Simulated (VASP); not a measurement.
NaHF2, 16 atoms in the cell. The typed cell holds 16 atoms: a = 6.120 Å, b = 6.120 Å, c = 6.120 Å, α = 68.79°, β = 68.79°, γ = 68.79°.  This cell differs from its parent crystal: dynamics (nvt langevin) at 200 K, volume x 1.0, from the last frame before.

```yaml
Program: VASP 6.6.1
Task: single point
Functional: PBEsol
Potentials_or_basis: VASP PAW PBE potentials, release 64 (Na_pv, H, F)
Cutoff: 520 eV
k_mesh: 3 × 3 × 3
Occupations: fermi-dirac, width 0.02 eV
Spin: no spin polarisation
Dipole_correction: no
Further_INCAR_settings: LREAL = Auto; ALGO = Normal; EDIFF = 1e-06; NBANDS = 58
```

Potentials or basis: VASP PAW PBE potentials, release 64 (Na_pv, H, F).

The run is started by

```sh
$ cat potpaw_PBE.64/Na_pv/POTCAR potpaw_PBE.64/H/POTCAR potpaw_PBE.64/F/POTCAR > POTCAR
$ mpirun -np 1 vasp_std > vasp.out
```

Hardware: 1 thread of AMD EPYC 9R45 (Zen 5) (shared host).

Question: Estimate the wall time of this run.

Answer: Wall time 4.4 min on 1 thread of AMD EPYC 9R45 (Zen 5) (shared host), peak memory 0.32 GiB. Counts: scf iterations 15, k points 14.
